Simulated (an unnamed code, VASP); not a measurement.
Te2Mo: VASP beside the unnamed code

The input INCAR:

```
SYSTEM = Te2Mo
PREC = Accurate
ENCUT = 500
EDIFF = 1E-6
ISMEAR = 0
SIGMA = 0.05
LREAL = .False.
LASPH = .True.
NELM = 200
ALGO = Normal
ISIF = 2
LWAVE = .False.
LCHARG = .False.
ISPIN = 2
MAGMOM = 0 0 0 0 2 2
LORBIT = 11
LMAXMIX = 4
LDAU = .True.
LDAUTYPE = 2
LDAUL = -1 2
LDAUU = 0 2.5
LDAUJ = 0 0
LDAUPRINT = 1
GGA = CA
NBANDS = 39
GGA_COMPAT = .False.
```

KPOINTS

```
Automatic mesh
0
Gamma
  7 7 2
  0 0 0
```

POSCAR

```
Te2Mo
1.0
    3.5181997400      0.0000000000      0.0000000000
   -1.7590998700      3.0468503500      0.0000000000
    0.0000000000      0.0000000000     13.9735999500
Te Mo
4 2
Direct
    0.3333333333      0.6666666667      0.6210000000
    0.6666666667      0.3333333333      0.1210000000
    0.3333333333      0.6666666667      0.8790000000
    0.6666666667      0.3333333333      0.3790000000
    0.3333333333      0.6666666667      0.2500000000
    0.6666666667      0.3333333333      0.7500000000
```

Input for the unnamed code:

```yaml
crystal:
  lattice:
    - [3.51819974, 0.0, 0.0]
    - [-1.75909987, 3.04685035, 0.0]
    - [0.0, 0.0, 13.97359995]
  atoms:
    - { symbol: Te, position: [0.3333333333, 0.6666666667, 0.621] }
    - { symbol: Te, position: [0.6666666667, 0.3333333333, 0.121] }
    - { symbol: Te, position: [0.3333333333, 0.6666666667, 0.879] }
    - { symbol: Te, position: [0.6666666667, 0.3333333333, 0.379] }
    - { symbol: Mo, position: [0.3333333333, 0.6666666667, 0.25], spin: 2.0 }
    - { symbol: Mo, position: [0.6666666667, 0.3333333333, 0.75], spin: 2.0 }
basis:
  ecutwfc: 420
  ecutrho_ratio: 4
kpoints:
  mp_grid: { grid: [7, 7, 2] }
hamiltonian:
  xc: lda
  hubbard:
    sites: [{ site: 4, l: d, u_eff: 2.5 }, { site: 5, l: d, u_eff: 2.5 }]
scf:
  occupations: { method: gaussian, width: 0.05 }
output:
  forces: true
  stress: true
  eigenvalues: true
  populations: true
  hubbard: { sites: [{ site: 4, l: d }, { site: 5, l: d }] }
magnetization:
  spin_polarized: true
```

Alike in both runs: task single point; functional LDA; k mesh 7 × 7 × 2; occupations gaussian, width 0.05 eV; collinear spin; Hubbard terms Mo d U = 2.5 eV.

```csv
,VASP,unnamed code
version,VASP 6.6.1,unnamed code
potentials or method,"VASP PAW LDA potentials, release 64 (Te, Mo_sv)","scalar-relativistic, plane waves, PAW"
plane-wave cutoff (eV),500,420
valence electrons in the cell,52,92
```

```csv
,VASP,unnamed code,unnamed code less VASP
gap on the k mesh at the Fermi level (eV),0.80,0.84,+0.039
least direct gap on the mesh (eV),1.25,1.22,-0.035
pressure (GPa),-1.9,-3.3,-1.38
"traceless stress, the component that is largest in VASP (GPa)",0.32,-0.06,-0.378
rms of the force components (eV/Å),0.054,0.158,+0.1044
net moment per atom (μB),0.00,0.00,0.000
```

LDA's correlation is that of Perdew and Zunger in VASP and of Perdew and Wang (1992) in the unnamed code. The programs project onto different local orbitals, so the same U acts differently, and such runs can settle in different states. Atom by atom the forces differ by 0.104 eV/Å (rms over components). VASP's potentials hold 52 valence electrons a cell and the unnamed code's 92, so a difference there can come from the potentials and not from the codes. The unnamed code's warnings: seeded moment not kept.

Neither program's run includes spin-orbit coupling.

Run times:

- unnamed code: 5 s of wall time on 4 threads of an Intel Xeon 6975P-C (Granite Rapids), started by `dft run input.yaml --threads 4 --pin off --max-ram 6144MiB --backend cpu --events-out ev --progress --plain --runs-dir out`.

Each run was timed once on a host shared with other jobs, which can slow it. A run may also have computed things that aren't shown. The unnamed code was a development build.
